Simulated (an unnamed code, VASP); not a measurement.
**Two plane-wave programs on MoSeS**

File INCAR:

```
SYSTEM = MoSeS
PREC = Accurate
ENCUT = 400
EDIFF = 1E-6
ISMEAR = 0
SIGMA = 0.04
LREAL = .FALSE.
LASPH = .TRUE.
NELM = 120
ALGO = Normal
ISIF = 2
LWAVE = .FALSE.
LCHARG = .FALSE.
LDIPOL = .TRUE.
IDIPOL = 3
DIPOL = 0.5 0.5 0.625
NBANDS = 20
GGA_COMPAT = .FALSE.
NELMDL = -8
```

File KPOINTS:

```
regular mesh
0
G
  12 12 1
  0 0 0
```

POSCAR

```
MoSeS
1.0
    3.1535658050      0.0000000000      0.0000000000
   -1.5767829025      2.7310680997      0.0000000000
    0.0000000000      0.0000000000     24.3400000000
S Mo Se
1 1 1
Direct
    0.0000000000      0.0000000000      0.5593882577
    0.3333333333      0.6666666667      0.6222016668
    0.0000000000      0.0000000000      0.6921045012
```

Input for the unnamed code:

```yaml
crystal:
  lattice:
    - [3.153565805, 0.0, 0.0]
    - [-1.5767829025, 2.7310680997, 0.0]
    - [0.0, 0.0, 24.34]
  atoms:
    - { symbol: S, position: [0.0, 0.0, 0.5593882577] }
    - { symbol: Mo, position: [0.3333333333, 0.6666666667, 0.6222016668] }
    - { symbol: Se, position: [0.0, 0.0, 0.6921045012] }
basis:
  ecutwfc: 420
kpoints:
  mp_grid: { grid: [12, 12, 1] }
hamiltonian:
  xc: lda
  pseudopotentials: { kind: paw, paw: { folder: soft_1 } }
scf:
  occupations: { method: gaussian, width: 0.04 }
  n_extra_bands: 7
  max_iter: 160
output:
  forces: true
  eigenvalues: true
  write_density: true
  write_potential: true
  elf: true
  volumetric_format: npy
efield:
  axis: 3
  dipole_correction: true
```

Alike in both runs: task single point; functional LDA; k mesh 12 × 12 × 1; occupations gaussian, width 0.04 eV; no spin polarisation.

|  | VASP | unnamed code |
| --- | --- | --- |
| version | VASP 6.6.1 | unnamed code |
| potentials or method | VASP PAW LDA potentials, release 64 (S, Mo_sv, Se), cutoff 400 eV | scalar-relativistic, plane waves, PAW |
| valence electrons in the cell | 26 | 36 |

The unnamed code gave:

- gap on the k mesh at the Fermi level (eV): 1.71
- least direct gap on the mesh (eV): 1.86
- rms of the force components (eV/Å): 0.005

Task: Estimate VASP's values.

Result: gap on the k mesh at the Fermi level (eV): 1.71; least direct gap on the mesh (eV): 1.87; rms of the force components (eV/Å): 0.030.

The unnamed code warns that its potentials were made for another functional, while VASP's fit it. LDA's correlation is that of Perdew and Zunger in VASP and of Perdew and Wang (1992) in the unnamed code. Atom by atom the forces differ by 0.035 eV/Å (rms over components). VASP's potentials hold 26 valence electrons a cell and the unnamed code's 36, so a difference there can come from the potentials and not from the codes. The unnamed code's warnings: xc potential rough in thin density.

Run times:

- unnamed code: 4.1 s of wall time on 2 threads of an Intel Xeon 6975P-C (Granite Rapids), started by `dft run input.yaml --threads 2 --pin off --max-ram 5120MiB --backend cpu --events-out ev --progress --plain --runs-dir out`.

Each time is that of a single run on a shared host, so it is rough. A run may also have computed things that aren't shown. The unnamed code was a development build.
